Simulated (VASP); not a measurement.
A run of VASP 6.6.1 is set up as follows.

INCAR

```
SYSTEM = Ga16HN16
ALGO     = Normal         ! electronic algorithm
EDIFF    = 1E-6           ! SCF threshold, eV
ENCUT    = 520            ! plane-wave cutoff, eV
GGA      = PE             ! functional
GGA_COMPAT= .False.      
ISIF     = 2              ! what is computed and relaxed
ISMEAR   = 0              ! smearing method
ISPIN    = 2              ! spin polarisation
ISYM     = -1           
LASPH    = .True.         ! aspherical terms in the spheres
LCHARG   = .False.        ! write CHGCAR
LORBIT   = 11             ! projections on sites
LREAL    = Auto         
LWAVE    = .False.        ! write WAVECAR
MAGMOM   = 0 0 0 0 0.01 0 0 0 0 0 0 0 0 0 0 0 0 0.07 0.07 0 0.01 0.05 0.01 0 0 0 0.05 0.01 0 0.07 0.07 0 0.51 ! initial moments
NBANDS   = 170            ! bands
NELM     = 200            ! most SCF steps
NUPDOWN  = 1.0            ! fixed moment
PREC     = Accurate       ! precision mode
SIGMA    = 0.01           ! smearing width, eV
```

KPOINTS

```
explicit points
1
Reciprocal
  0.25000000   0.25000000   0.25000000 1
```

The input POSCAR:

```
Ga16HN16
1.0
    6.4372426918      0.0000000000      0.0000000000
   -3.2186213459      5.5748157015      0.0000000000
    0.0000000000      0.0000000000     10.4870679887
Ga N H
16 16 1
Direct
    0.3329707612      0.1663977791      0.2500366907
    0.1640744659      0.3346885695      0.4997536767
    0.3337287321      0.1661088416      0.7479688514
    0.1636909233      0.3324909173      0.9992609258
    0.3323787852      0.6665596596      0.2518545066
    0.1641642017      0.8347925358      0.4996670126
    0.3330565322      0.6658403164      0.7499592256
    0.1633041576      0.8355852018      0.9987574590
    0.8322509466      0.1665126572      0.2502782767
    0.6641071713      0.3347812501      0.4990098747
    0.8327702507      0.1661442154      0.7483042860
    0.6645673624      0.3343003523      0.9988462913
    0.8323665510      0.6657538706      0.2500523379
    0.6642990341      0.8348930709      0.4997682415
    0.8327586865      0.6650785263      0.7479597161
    0.6665997578      0.8353292764      0.9992310889
    0.3310466122      0.1678151847      0.4384615512
    0.1671961731      0.3366288361      0.1906187308
    0.3355360604      0.1695728273      0.9355342175
    0.1662785953      0.3331405703      0.6881340637
    0.3312323521      0.6678344419      0.4395929752
    0.1670066421      0.8319214825      0.1899736542
    0.3315927835      0.6675324380      0.9390100568
    0.1663288601      0.8327325429      0.6879700662
    0.8311328941      0.1678833603      0.4386586624
    0.6656500637      0.3332873644      0.1880806556
    0.8297771385      0.1693772821      0.9362019620
    0.6661969490      0.3327716042      0.6867602330
    0.8312350011      0.6679800168      0.4384859197
    0.6624431177      0.8318171866      0.1906175449
    0.8294272099      0.6634278894      0.9355145180
    0.6659447436      0.8327659405      0.6881572112
   -0.0013115166      0.0002787668      0.0784667436
```

Potentials or basis: VASP PAW PBE potentials, release 64 (Ga_d, N, H).

Run with:

```sh
$ cat potpaw_PBE.64/Ga_d/POTCAR potpaw_PBE.64/N/POTCAR potpaw_PBE.64/H/POTCAR > POTCAR
$ mpirun -np 1 vasp_std > vasp.out
```

Problem. Predict the largest force.

Solution. 0.013 eV/Å.

Problem. Estimate the pressure.

Solution. 0.4 GPa.

Stress tensor (GPa, compression positive):
```
 0.64 -2.19 -0.04
-2.19 -1.89  0.06
-0.04  0.06  2.46
```

Caveat: the total moment is fixed, so each spin has its own Fermi level and the state may be an excited one.

Time and hardware: the PBE single point behind this (33 atoms in its input) needed 3.7 min of wall time on one MPI rank of AMD EPYC 9R45 (Zen 5). The host was shared with other jobs.
